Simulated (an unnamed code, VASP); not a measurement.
**Two plane-wave programs on CuI**

The input POSCAR:

```
CuI
1.0
    0.0000000000      3.0120289470      3.1481726554
    3.0120289470      0.0000000000      3.1481726554
    3.0120289470      3.0120289470      0.0000000000
Cu I
1 1
Direct
    0.0000000000      0.0000000000      0.0000000000
    0.2500000000      0.2500000000      0.2500000000
```

INCAR.step1

```
SYSTEM = CuI
PREC = Accurate
ENCUT = 520
ISMEAR = 0
SIGMA = 0.01
LREAL = .FALSE.
LASPH = .TRUE.
NELM = 80
NBANDS = 16
GGA = PE
ALGO = Normal
EDIFF = 1E-4
LWAVE = .TRUE.
LCHARG = .FALSE.
```

Contents of INCAR.step2:

```
SYSTEM = CuI
PREC = Accurate
ENCUT = 520
EDIFF = 1E-6
ISMEAR = 0
SIGMA = 0.01
LREAL = .FALSE.
LASPH = .TRUE.
NELM = 80
ALGO = Normal
ISIF = 2
LWAVE = .FALSE.
LCHARG = .FALSE.
METAGGA = R2SCAN
LMIXTAU = .TRUE.
NBANDS = 16
ISTART = 1
```

File KPOINTS:

```
regular mesh
0
G
  8 8 8
  0 0 0
```

Input for the unnamed code:

```yaml
crystal:
  lattice:
    - [0.0, 3.012028947, 3.1481726554]
    - [3.012028947, 0.0, 3.1481726554]
    - [3.012028947, 3.012028947, 0.0]
  atoms:
    - { symbol: Cu, position: [0.0, 0.0, 0.0] }
    - { symbol: I, position: [0.25, 0.25, 0.25] }
kpoints:
  mp_grid: { grid: [8, 8, 8] }
  band_path:
    path:
      - [0.0, 0.0, 0.0]
      - [-0.5, -0.5, 0.0]
      - [-0.375, -0.375, 0.25]
      - [-0.375, 0.0, 0.375]
      - [0.0, 0.0, 0.5]
      - [-0.5, -0.25, 0.25]
    npoints: 1
hamiltonian:
  xc: r2scan
scf:
  occupations: { method: fixed }
  n_extra_bands: 4
output:
  forces: true
  stress: true
  eigenvalues: true
```

Change from the starting cell: uniaxial_z strain +4.5%.

Alike in both runs: task single point; functional r2SCAN; k mesh 8 × 8 × 8; no spin polarisation.

```csv
,VASP,unnamed code
version,VASP 6.6.1,unnamed code
potentials or method,"VASP PAW PBE potentials, release 64 (Cu, I)","plane waves, PAW"
plane-wave cutoff (eV),520,500
occupations,"gaussian, width 0.01 eV",fixed
valence electrons in the cell,18,36
```

```csv
,VASP,unnamed code,unnamed code less VASP
gap on the k mesh at the Fermi level (eV),1.52,1.52,-0.002
pressure (GPa),-1.8,-1.8,+0.06
"traceless stress, the component that is largest in VASP (GPa)",-0.59,-0.59,+0.008
```

VASP's potentials were made for PBE, not for r2SCAN. VASP's potentials hold 18 valence electrons a cell and the unnamed code's 36, so a difference there can come from the potentials and not from the codes.

Neither program's run includes spin-orbit coupling.

Cost of the runs:

- unnamed code: 7.4 s of wall time on 4 threads (processor not recorded), started by `dft run input.yaml --threads 4 --pin off --max-ram 3686MiB --backend cpu --events-out ev --progress --plain --runs-dir out`.

Each time is that of a single run on a shared host, so it is rough. A run may also have computed things that aren't shown. The unnamed code was a development build.
